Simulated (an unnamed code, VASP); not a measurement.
## Two plane-wave programs on Cs

File INCAR:

```
ALGO = Normal
EDIFF = 1E-6
ENCUT = 520
GGA = PE
ISIF = 2
ISMEAR = -1
LASPH = True
LCHARG = False
LREAL = False
LWAVE = False
NBANDS = 16
NELM = 100
PREC = Accurate
SIGMA = 0.05
```

File KPOINTS:

```
k-points
0
Gamma
  6 6 3
```

Contents of POSCAR:

```
Cs
1.0
    5.5663060538      0.0000000000      0.0000000000
   -2.7831530269      4.8205624479      0.0000000000
    0.0000000000      0.0000000000      9.2584789600
Cs
2
Direct
    0.6666666667      0.3333333333      0.7500000000
    0.3333333333      0.6666666667      0.2500000000
```

File input.yaml:

```yaml
crystal:
  lattice:
    - [5.5663060538, 0.0, 0.0]
    - [-2.7831530269, 4.8205624479, 0.0]
    - [0.0, 0.0, 9.25847896]
  atoms:
    - { symbol: Cs, position: [0.6666666667, 0.3333333333, 0.75] }
    - { symbol: Cs, position: [0.3333333333, 0.6666666667, 0.25] }
hamiltonian:
  xc: pbe
  pseudopotentials: { kind: paw }
kpoints:
  mp_grid: { grid: [6, 6, 3] }
scf:
  occupations: { method: fermi_dirac, width: 0.05 }
output:
  forces: true
  stress: true
  eigenvalues: true
  write_density: true
  write_potential: true
  elf: true
  volumetric_format: npy
```

Alike in both runs: task single point; functional PBE; k mesh 6 × 6 × 3; occupations fermi-dirac, width 0.05 eV; no spin polarisation.

|  | VASP | unnamed code |
| --- | --- | --- |
| version | VASP 6.6.1 | unnamed code |
| potentials or method | VASP PAW PBE potentials, release 64 (Cs_sv) | unnamed-code PAW |
| plane-wave cutoff (eV) | 520 | 420 |
| valence electrons in the cell | 18 | 18 |

```tsv
	VASP	unnamed code	unnamed code less VASP
gap on the k mesh at the Fermi level (eV)	none	none	-
pressure (GPa)	-0.1	-0.1	+0.01
traceless stress, the component that is largest in VASP (GPa)	-0.05	-0.05	0.000
```

A gap of «none» marks a metal or a gap that the smearing closes.

Neither program's run includes spin-orbit coupling.

How long it took:

- unnamed code: 2.8 s of wall time on 2 threads of an Intel Xeon at 2.7 GHz, started by `dft run input.yaml --threads 2 --pin off --max-ram 5120MiB --backend cpu --events-out ev --progress --plain --runs-dir out`.

Each time is that of a single run on a shared host, so it is rough. A time includes anything else that the run computed. The unnamed code was a development build. These times show the scale of the cost.
